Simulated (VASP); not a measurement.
Write the native input for VASP 6.6.1 that does the following.

- Task: single point
- Functional: PBE
- Dispersion: D3(BJ)
- Potentials or basis: VASP PAW PBE potentials, release 64 (S, Pt)
- Cutoff: 520 eV
- k mesh: 9 × 9 × 1
- Occupations: gaussian, width 0.02 eV
- Spin: no spin polarisation
- Dipole correction: yes
- Further INCAR settings: ALGO = Normal; EDIFF = 1e-07; NBANDS = 18

The structure of PtS2 lies in POSCAR:

```
PtS2
1.0
    3.4940000000      0.0000000000      0.0000000000
   -1.7470000000      3.0258927608      0.0000000000
    0.0000000000      0.0000000000     30.8254864268
S Pt
2 1
Direct
    0.6666666667      0.3333333333      0.4576162406
    0.3333333333      0.6666666667      0.5423837594
    0.0000000000      0.0000000000      0.5000000000
```

One way to write it, as run:

INCAR

```
SYSTEM = PtS2
ALGO     = Normal         ! electronic algorithm
DIPOL    = 0.5 0.5 0.500
EDIFF    = 1E-7           ! SCF threshold, eV
ENCUT    = 520            ! plane-wave cutoff, eV
GGA      = PE             ! functional
IDIPOL   = 3            
ISIF     = 2              ! what is computed and relaxed
ISMEAR   = 0              ! smearing method
IVDW     = 12             ! dispersion correction
LASPH    = .TRUE.         ! aspherical terms in the spheres
LCHARG   = .FALSE.        ! write CHGCAR
LDIPOL   = .TRUE.       
LREAL    = .FALSE.        ! projectors in reciprocal space
LWAVE    = .FALSE.        ! write WAVECAR
NBANDS   = 18             ! bands
NELM     = 100            ! most SCF steps
PREC     = Accurate       ! precision mode
SIGMA    = 0.02           ! smearing width, eV
```

KPOINTS

```
k-points
0
G
  9 9 1
  0 0 0
```

Potentials or basis: VASP PAW PBE potentials, release 64 (S, Pt).

The run is started by

```sh
$ cat potpaw_PBE.64/S/POTCAR potpaw_PBE.64/Pt/POTCAR > POTCAR
$ mpirun -np 1 vasp_std > vasp.out
```

Results of the run:

The largest force is 0.520 eV/Å. The band gap on the k mesh is 1.79 eV (least direct gap 1.90 eV) and the dispersion energy per atom is -0.281 eV.

Caveat: spin-orbit coupling is left out, which moves the levels of the heavy elements.

Wall time 72 s on 1 thread of Intel Xeon 8481C, on a shared host, peak memory 0.48 GiB.
